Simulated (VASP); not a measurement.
# ZnCd2O3 (P-3m1) in VASP: a series of runs

ZnCd2O3 is run at these levels: PBE, RPBE; tasks: single point, relaxation of cell and atoms.

All numbers are computed with VASP 6.6.1; they aren't measurements. Logs are shortened: lines on timing, memory, paths and dates and some standing lists are left out, and cuts for length are marked.

## Step 1: The cell of the first run

Symmetry: P-3m1, No. 164, trigonal system. The conventional cell has a = 3.259 Å, b = 3.259 Å, c = 8.070 Å, α = 90.00°, β = 90.00°, γ = 120.00°. Within 2.9 Å of Zn (site symmetry -3m) lie 6 O at 2.21 Å. Cd (site symmetry 3m) has 6 O at 2.36 to 2.37 Å and 3 Zn at 3.22 Å and 9 Cd at 3.26 to 3.41 Å within 3.5 Å. O (site symmetry 3m) has 3 Zn at 2.21 Å and 3 Cd at 2.37 Å and 3 O at 2.99 Å within 3.0 Å. O (site symmetry -3m) has 6 Cd at 2.36 Å within 3.1 Å.

## Step 2: Single point, PBE

Input file INCAR:

```
SYSTEM = ZnCd2O3
PREC = Accurate
ENCUT = 600
EDIFF = 1E-6
ISMEAR = -1
SIGMA = 0.15
LREAL = .FALSE.
LASPH = .TRUE.
NELM = 120
ALGO = Normal
ISIF = 2
LWAVE = .FALSE.
LCHARG = .TRUE.
GGA = PE
LELF = .TRUE.
LVHAR = .TRUE.
NBANDS = 36
GGA_COMPAT = .FALSE.
```

Input file KPOINTS:

```
regular mesh
0
G
  12 12 6
  0 0 0
```

Input file POSCAR:

```
ZnCd2O3
1.0
    3.2588484567      0.0000000000      0.0000000000
   -1.6294242284      2.8222455506      0.0000000000
    0.0000000000      0.0000000000      8.0703751501
Zn Cd O
1 2 3
Direct
    0.0000000000      0.0000000000      0.0000000000
    0.3333333333      0.6666666667      0.6762175625
    0.6666666667      0.3333333333      0.3237824375
    0.6666666667      0.3333333333      0.8557687226
    0.0000000000      0.0000000000      0.5000000000
    0.3333333333      0.6666666667      0.1442312774
```

Potentials or basis: VASP PAW PBE potentials, release 64 (Zn, Cd, O).

Started as:

```
$ cat potpaw_PBE.64/Zn/POTCAR potpaw_PBE.64/Cd/POTCAR potpaw_PBE.64/O/POTCAR > POTCAR
$ mpirun -np 1 vasp_std > vasp.out
```

OUTCAR:

```text
SYSTEM = ZnCd2O3
   PREC = Accurate
   ENCUT = 600
   EDIFF = 1E-6
   ISMEAR = -1
   LREAL = .FALSE.
   LASPH = .TRUE.
   NELM = 120
   ISIF = 2
   GGA = PE

 ion  position               nearest neighbor table
   1  0.000  0.000  0.000-   4 2.21   6 2.21   4 2.21   6 2.21   4 2.21   6 2.21   2 3.22   3 3.22
                             2 3.22   3 3.22   3 3.22   2 3.22
   2  0.333  0.667  0.676-   5 2.36   5 2.36   5 2.36   4 2.37   4 2.37   4 2.37   1 3.22   1 3.22
                             1 3.22   3 3.41   3 3.41   3 3.41
   3  0.667  0.333  0.324-   5 2.36   5 2.36   5 2.36   6 2.37   6 2.37   6 2.37   1 3.22   1 3.22
                             1 3.22   2 3.41   2 3.41   2 3.41
   4  0.667  0.333  0.856-   1 2.21   1 2.21   1 2.21   2 2.37   2 2.37   2 2.37
   5  0.000  0.000  0.500-   2 2.36   3 2.36   3 2.36   2 2.36   3 2.36   2 2.36
   6  0.333  0.667  0.144-   1 2.21   1 2.21   1 2.21   3 2.37   3 2.37   3 2.37

  LATTYP: Found a hexagonal cell.
 ALAT       =     3.2588484567
 C/A-ratio  =     2.4764499661

  Lattice vectors:

 A1 = (   3.2588484567,   0.0000000000,   0.0000000000)
 A2 = (  -1.6294242284,   2.8222455506,   0.0000000000)
 A3 = (   0.0000000000,   0.0000000000,   8.0703751501)

Analysis of symmetry for initial positions (statically):
=====================================================================
 Subroutine PRICEL returns:
 Original cell was already a primitive cell.

 Routine SETGRP: Setting up the symmetry group for a
 hexagonal supercell.

 Subroutine GETGRP returns: Found 12 space group operations
 (whereof 12 operations were pure point group operations)
 out of a pool of 24 trial point group operations.

The static configuration has the point symmetry D_3d.

Analysis of symmetry for dynamics (positions and initial velocities):
=====================================================================
 Subroutine PRICEL returns:
 Original cell was already a primitive cell.

 Routine SETGRP: Setting up the symmetry group for a
 hexagonal supercell.

 Subroutine GETGRP returns: Found 12 space group operations
 (whereof 12 operations were pure point group operations)
 out of a pool of 24 trial point group operations.

The dynamic configuration has the point symmetry D_3d.

 Subroutine INISYM returns: Found 12 space group operations
 (whereof 12 operations are pure point group operations),
 and found     1 'primitive' translations

----------------------------------------------------------------------------------------

                                     Primitive cell

  volume of cell :      74.2254

  direct lattice vectors                    reciprocal lattice vectors
     3.258848457  0.000000000  0.000000000     0.306856859  0.177163890  0.000000000
    -1.629424228  2.822245551  0.000000000     0.000000000  0.354327780  0.000000000
     0.000000000  0.000000000  8.070375150     0.000000000  0.000000000  0.123909977

  length of vectors
     3.258848457  3.258848457  8.070375150     0.354327780  0.354327780  0.123909977

  position of ions in fractional coordinates (direct lattice)
     0.000000000  0.000000000  0.000000000
     0.333333333  0.666666667  0.676217562
     0.666666667  0.333333333  0.323782438
     0.666666667  0.333333333  0.855768723
     0.000000000  0.000000000  0.500000000
     0.333333333  0.666666667  0.144231277

  ion indices of the primitive-cell ions
   primitive index   ion index
                 1           1
                 2           2
                 3           3
                 4           4
                 5           5
                 6           6

----------------------------------------------------------------------------------------

 KPOINTS: regular mesh

Automatic generation of k-mesh.
 Grid dimensions read from file:
 generate k-points for:   12   12    6

 Generating k-lattice:

  Cartesian coordinates                     Fractional coordinates (reciprocal lattice)
     0.025571405  0.014763657  0.000000000     0.083333333  0.000000000  0.000000000
     0.000000000  0.029527315  0.000000000     0.000000000  0.083333333  0.000000000
     0.000000000  0.000000000  0.020651663     0.000000000  0.000000000  0.166666667

  Length of vectors
     0.029527315  0.029527315  0.020651663

  Shift w.r.t. Gamma in fractional coordinates (k-lattice)
     0.000000000  0.000000000  0.000000000

 Subroutine IBZKPT returns following result:
 ===========================================

 Found    100 irreducible k-points:

 Following reciprocal coordinates:
            Coordinates               Weight
  0.000000  0.000000  0.000000      1.000000
  0.083333 -0.000000  0.000000      6.000000
  0.166667 -0.000000  0.000000      6.000000
  0.250000 -0.000000  0.000000      6.000000
  0.333333 -0.000000  0.000000      6.000000
  0.416667  0.000000  0.000000      6.000000
[... 16 lines left out ...]
  0.166667 -0.000000  0.166667      6.000000
  0.000000  0.166667  0.166667      6.000000
 [... further k-points ...]
   k-points           NKPTS =    100   k-points in BZ     NKDIM =    100   number of bands    NBANDS=     36
   number of dos      NEDOS =    301   number of ions     NIONS =      6
   total plane-waves  NPLWV =  50176
   dimension x,y,z NGX =    28 NGY =   28 NGZ =   64
   dimension x,y,z NGXF=    56 NGYF=   56 NGZF=  128
   ions per type =               1   2   3
   NGX,Y,Z   is equivalent  to a cutoff of  14.28, 14.28, 13.18 a.u.
   NGXF,Y,Z  is equivalent  to a cutoff of  28.57, 28.57, 26.37 a.u.
 SYSTEM =  ZnCd2O3
   PREC   = accura    normal or accurate (medium, high low for compatibility)
   ISTART =      0    job   : 0-new  1-cont  2-samecut
   ICHARG =      2    charge: 1-file 2-atom 10-const
   ISPIN  =      1    spin polarized calculation?
   LNONCOLLINEAR =      F non collinear calculations
   LSORBIT =      F    spin-orbit coupling
   LASPH  =      T    aspherical Exc in radial PAW
   ENCUT  =  600.0 eV  44.10 Ry    6.64 a.u.   6.51  6.51 16.12*2*pi/ulx,y,z
   NELM   =    120;   NELMIN=  2; NELMDL= -5     # of ELM steps
   EDIFF  = 0.1E-05   stopping-criterion for ELM
   LREAL  =      F    real-space projection
   EDIFFG = 0.1E-04   stopping-criterion for IOM
   NSW    =      0    number of steps for IOM
   IBRION =     -1    ionic relax: 0-MD 1-quasi-New 2-CG
   NFREE  =      0    steps in history (QN), initial steepest desc. (CG)
   ISIF   =      2    stress and relaxation
   ISYM   =      2    0-nonsym 1-usesym 2-fastsym
   POTIM  = 0.5000    time-step for ionic-motion
   TEBEG  =    0.0;   TEEND  =   0.0 temperature during run
   PSTRESS=    0.0 pullay stress
   NELECT =      54.0000    total number of electrons
   NUPDOWN=      -1.0000    fix difference up-down
   EMIN   =  10.00;   EMAX   =-10.00  energy-range for DOS
   EFERMI =   0.00;   METHOD = LEGACY
   ISMEAR =    -1;   SIGMA  =   0.15  broadening in eV -4-tet -1-fermi 0-gaus
   EFERMI_NEDOS =   21; number of points for ismear=-14 and -15
   IALGO  =     38    algorithm
   IMIX   =      4    mixing-type and parameters
     AMIX     =   0.40;   BMIX     =  1.00
     AMIX_MAG =   1.60;   BMIX_MAG =  1.00
  volume/ion in A,a.u.               =      12.37        83.48
  Fermi-wavevector in a.u.,A,eV,Ry     =   1.472387  2.782407 29.496374  2.167922
  Thomas-Fermi vector in A             =   2.587407
   LORBIT       =      0    0 simple, 1 ext, 2 COOP (PROOUT), +10 PAW based schemes
   GGA     = PE    functional components
   LHFCALC =     F    Hartree Fock is set to
   AEXX    =    0.0000 exact exchange contribution
   IVDW    =     0    specifies the selected vdW correction
   LEPSILON=     F    determine dielectric tensor
   LRPA    =     F    only Hartree local field effects (RPA)
 non-spin polarized calculation
  energy-cutoff  :      600.00
  volume of cell :       74.23
 maximum number of plane-waves:      2529
 NGX is ok and might be reduce to    28

 number of electron      54.0000004 magnetization

 Free energy of the ion-electron system (eV)
  ---------------------------------------------------
  ext. energy  EPLUGINS =         0.00000000
  ---------------------------------------------------
  free energy    TOTEN  =       -23.90102167 eV

  energy without entropy =      -23.88162119  energy(sigma->0) =      -23.89132143

 E-fermi :   2.3951     XC(G=0): -11.6655

 val. band max:        2.3861940513   @ k =   0.0833  -0.0000   0.0000
 cond. band min:       2.6193096237   @ k =   0.0833  -0.0000   0.1667
 fundamental gap:      0.2331155723
 Fermi energy:         2.3951354562

 k-point     1 :       0.0000    0.0000    0.0000
  band No.  band energies     occupation
      1     -15.5447      2.00000
      2     -15.0043      2.00000
      3     -14.7522      2.00000
      4      -5.4934      2.00000
      5      -5.2380      2.00000
      6      -5.2380      2.00000
[... 28 lines left out ...]
     35      15.3572      0.00000
     36      15.3572      0.00000

 k-point     2 :       0.0833   -0.0000    0.0000
  band No.  band energies     occupation
      1     -15.4979      2.00000
      2     -14.9878      2.00000
      3     -14.7367      2.00000
      4      -5.4475      2.00000
      5      -5.2836      2.00000
      6      -5.2023      2.00000
[... 28 lines left out ...]
     35      14.4978      0.00000
     36      15.3702      0.00000

 k-point     3 :       0.1667   -0.0000    0.0000
  band No.  band energies     occupation
      1     -15.3661      2.00000
      2     -14.9422      2.00000
      3     -14.6953      2.00000
      4      -5.3905      2.00000
      5      -5.2429      2.00000
      6      -5.1193      2.00000
[... 28 lines left out ...]
     35      14.6479      0.00000
     36      14.7616      0.00000
[... 742 lines left out ...]
 k-point    23 :       0.1667   -0.0000    0.1667
  band No.  band energies     occupation
      1     -15.3474      2.00000
      2     -14.9930      2.00000
      3     -14.6626      2.00000
      4      -5.4379      2.00000
      5      -5.2083      2.00000
      6      -5.1272      2.00000
[... 28 lines left out ...]
     35      14.2986      0.00000
     36      14.4841      0.00000

 k-point    24 :       0.0000    0.1667    0.1667
  band No.  band energies     occupation
      1     -15.3522      2.00000
      2     -14.9804      2.00000
      3     -14.6708      2.00000
      4      -5.3612      2.00000
      5      -5.2638      2.00000
      6      -5.1451      2.00000
[... 28 lines left out ...]
     35      14.5602      0.00000
     36      15.2004      0.00000

 [... further k-points ...]

------------------------ aborting loop because EDIFF is reached ----------------------------------------

  FORCE on cell =-STRESS in cart. coord.  units (eV):
  Direction    XX          YY          ZZ          XY          YZ          ZX
  --------------------------------------------------------------------------------------
  -------------------------------------------------------------------------------------
  Total        0.4148590      0.4148590      0.4485542     -0.0000000      0.0000000      0.0000000
  in kB        8.9548512      8.9548512      9.6821736     -0.0000000      0.0000000      0.0000000
  external PRESSURE =       9.1972920 kB  Pullay stress =       0.0000000 kB

 VOLUME and BASIS-vectors are now :
 -----------------------------------------------------------------------------
  energy-cutoff  :      600.00
  volume of cell :       74.23
      direct lattice vectors                 reciprocal lattice vectors
     3.258848457  0.000000000  0.000000000     0.306856859  0.177163890  0.000000000
    -1.629424228  2.822245551  0.000000000     0.000000000  0.354327780  0.000000000
     0.000000000  0.000000000  8.070375150     0.000000000  0.000000000  0.123909977

 POSITION                                       TOTAL-FORCE (eV/Angst)
 -----------------------------------------------------------------------------------
      0.00000      0.00000      0.00000        -0.000000      0.000000      0.000000
     -0.00000      1.88150      5.45733        -0.000000     -0.000000      0.006042
      1.62942      0.94075      2.61305        -0.000000      0.000000     -0.006042
      1.62942      0.94075      6.90637         0.000000      0.000000      0.043962
      0.00000      0.00000      4.03519        -0.000000      0.000000      0.000000
     -0.00000      1.88150      1.16400         0.000000      0.000000     -0.043962
 -----------------------------------------------------------------------------------
    total drift:                                0.000000     -0.000000      0.000000

  FREE ENERGIE OF THE ION-ELECTRON SYSTEM (eV)
  ---------------------------------------------------
  free  energy   TOTEN  =       -23.9010216737 eV

  energy  without entropy=      -23.8816211902  energy(sigma->0) =      -23.89132143
```

Run time: 8.3 min. Hardware: 1 thread of Oxide Virtual Turin-like, shared host; peak memory 0.39 GiB.

Results:

| Quantity | Value |
| --- | --- |
| Free energy | -23.9010 eV |
| Pressure | 0.9 GPa |
| Largest force | 0.044 eV/Å |
| Band gap on the k mesh | zero (bands 27 and 28 overlap by 0.26 eV) |

Forces in eV/Å, atoms in the order of the input:
```
Zn   0.000  0.000  0.000
Cd   0.000  0.000  0.006
Cd   0.000  0.000 -0.006
O    0.000  0.000  0.044
O    0.000  0.000  0.000
O    0.000  0.000 -0.044
```

Caveat: semilocal functionals underestimate gaps, and a narrow one can read as zero.

## Step 3: Single point, RPBE

Input file INCAR:

```
  ALGO = Normal
  EDIFF = 1E-6
  ENCUT = 600
  GGA = RP
  GGA_COMPAT = False
  ISIF = 2
  ISMEAR = -1
  LASPH = True
  LCHARG = False
  LREAL = False
  LWAVE = False
  NBANDS = 36
  NELM = 120
  PREC = Accurate
  SIGMA = 0.15
```

Input file KPOINTS:

```
k-points
0
Gamma
  12 12 6
```

POSCAR is that of step 2.

Potentials or basis: VASP PAW PBE potentials, release 64 (Zn, Cd, O).

Started as:

```
$ cat potpaw_PBE.64/Zn/POTCAR potpaw_PBE.64/Cd/POTCAR potpaw_PBE.64/O/POTCAR > POTCAR
$ mpirun -np 1 vasp_std > vasp.out
```

Wall time 8.2 min (1 thread of Oxide Virtual Turin-like, shared host); peak memory 0.41 GiB.

The run converged. Its results:

* Free energy: -21.5095 eV
* Pressure: 5.4 GPa
* Largest force: 0.039 eV/Å
* Band gap on the k mesh: zero (bands 27 and 28 overlap by 0.19 eV)

Forces on the atoms (eV/Å):
```
Zn   0.000  0.000  0.000
Cd   0.000  0.000  0.010
Cd   0.000  0.000 -0.010
O    0.000  0.000  0.039
O    0.000  0.000  0.000
O    0.000  0.000 -0.039
```

Levels at points of the mesh, in eV from the Fermi level:
| k point | band 24 | band 25 | band 26 | band 27 | band 28 | band 29 | band 30 | band 31 |
| --- | --- | --- | --- | --- | --- | --- | --- | --- |
| (0.00, 0.00, 0.00) | -0.86 | -0.86 | -0.81 | -0.81 | -0.72 | 3.27 | 3.39 | 7.75 |
| (0.50, 0.00, 0.00) | -1.55 | -1.44 | -1.19 | -0.94 | 3.37 | 4.80 | 5.29 | 6.65 |
| (0.00, 0.00, 0.50) | -1.38 | -1.38 | -0.57 | -0.57 | 1.16 | 1.30 | 4.31 | 6.85 |
| (0.50, 0.00, 0.50) | -2.33 | -1.98 | -0.53 | -0.53 | 4.03 | 4.25 | 4.39 | 6.94 |

Caveat: the cell stands under pressure; semilocal functionals underestimate gaps, and a narrow one can read as zero; the PAW data sets were made with another functional, which shifts forces and pressure a little.

## Step 4: Relaxation of cell and atoms, PBE

Input file INCAR:

```
SYSTEM = ZnCd2O3
ALGO = Normal ; EDIFF = 1E-7
EDIFFG = -0.001 ; ENCUT = 600
GGA = PE ; GGA_COMPAT = .False.
IBRION = 2 ; ISIF = 3
ISMEAR = -1 ; LASPH = .True.
LCHARG = .False. ; LREAL = .False.
LWAVE = .False. ; NELM = 120
NELMIN = 4 ; NSW = 80
PREC = Accurate ; SIGMA = 0.15
```

Input file KPOINTS:

```
k-points
0
Gamma
  12 12 6
  0 0 0
```

Input file POSCAR:

```
ZnCd2O3
1.0
    3.2586238045      0.0000000000      0.0000000000
   -1.6293119023      2.8220509961      0.0000000000
    0.0000000000      0.0000000000      8.0669856000
Zn Cd O
1 2 3
Direct
    0.0000000000      0.0000000000      0.0000000000
    0.3333333333      0.6666666667      0.6762590000
    0.6666666667      0.3333333333      0.3237410000
    0.6666666667      0.3333333333      0.8557030000
    0.0000000000      0.0000000000      0.5000000000
    0.3333333333      0.6666666667      0.1442970000
```

Started as:

```
$ cat potpaw_PBE.64/Zn/POTCAR potpaw_PBE.64/Cd/POTCAR potpaw_PBE.64/O/POTCAR > POTCAR
$ mpirun -np 1 vasp_std > vasp.out
```

Run time: 25 min. Hardware: 1 thread of Oxide Virtual Turin-like, shared host; peak memory 0.38 GiB.

The run converged. Its results:

```yaml
Free_energy: -23.9026 eV
Relaxed_volume: 12.46 Å³/atom
Relaxed_cell: a = 3.266 Å, b = 3.266 Å, c = 8.091 Å, α = 90.00°, β = 90.00°, γ = 120.00°
Space_group_after_relaxing_to_0.1_Å: P-3m1 (No. 164)
Energy_gained_by_relaxing: 0.3 meV/atom
Ionic_steps: 7
Pressure_after_relaxing: 0.0 GPa
Band_gap_on_the_k_mesh: zero (bands 27 and 28 overlap by 0.28 eV)
```

Step by step:
```tsv
step	energy change (eV)	largest force (eV/Å)	pressure (GPa)	volume (Å³)
1	0.0000	0.0522	1.03	74.18
2	-0.0015	0.0102	-0.54	75.04
3	-0.0019	0.0235	-0.02	74.76
4	-0.0020	0.0129	-0.02	74.75
5	-0.0020	0.0090	-0.01	74.74
6	-0.0020	0.0096	0.00	74.73
7	-0.0020	0.0006	0.00	74.73
```

Final structure:
```xyz
6
Lattice="3.2658 0.0000 0.0000 -1.6329 2.8282 0.0000 0.0000 0.0000 8.0912" Properties=species:S:1:pos:R:3 pbc="T T T"
Zn    0.0000    0.0000    0.0000
Cd    0.0000    1.8855    5.4728
Cd    1.6329    0.9427    2.6184
O     1.6329    0.9427    6.9280
O     0.0000    0.0000    4.0456
O     0.0000    1.8855    1.1632
```

Levels at points of the mesh, in eV from the Fermi level:
| k point | band 24 | band 25 | band 26 | band 27 | band 28 | band 29 | band 30 | band 31 |
| --- | --- | --- | --- | --- | --- | --- | --- | --- |
| (0.00, 0.00, 0.00) | -0.84 | -0.84 | -0.79 | -0.79 | -0.79 | 3.21 | 3.32 | 7.63 |
| (0.50, 0.00, 0.00) | -1.53 | -1.42 | -1.17 | -0.92 | 3.24 | 4.72 | 5.20 | 6.53 |
| (0.00, 0.00, 0.50) | -1.35 | -1.35 | -0.55 | -0.55 | 1.12 | 1.24 | 4.24 | 6.73 |
| (0.50, 0.00, 0.50) | -2.31 | -1.95 | -0.51 | -0.51 | 3.95 | 4.13 | 4.28 | 6.82 |

Caveat: semilocal functionals underestimate gaps, and a narrow one can read as zero.

## Step 5: The runs side by side

| task | level | cell | gap on the mesh (eV) | pressure (GPa) | largest force (eV/Å) |
| --- | --- | --- | --- | --- | --- |
| single point | PBE | a = 3.259, b = 3.259, c = 8.070 Å, angles 90.0, 90.0, 120.0°, 6 atoms | none | 0.9 | 0.04 |
| single point | RPBE | a = 3.259, b = 3.259, c = 8.070 Å, angles 90.0, 90.0, 120.0°, 6 atoms | none | 5.4 | 0.04 |
| relaxation of cell and atoms | PBE | relaxed from a = 3.259, b = 3.259, c = 8.067 Å, angles 90.0, 90.0, 120.0°, 6 atoms | none | 0.0 | - |

Alike in all rows: potentials or basis VASP PAW PBE potentials, release 64 (Zn, Cd, O); no spin polarisation; k mesh 12 × 12 × 6; cutoff (eV) 600; smearing fermi-dirac 0.15 eV.

Caveats: semilocal functionals underestimate gaps, and a narrow one can read as zero; the cell stands under pressure (at least some runs); the PAW data sets were made with another functional, which shifts forces and pressure a little (at least some runs).

Absolute energies hang on the potentials; compare differences alone.

The gap in the log of VASP goes by the Fermi energy; the results here count the filled bands.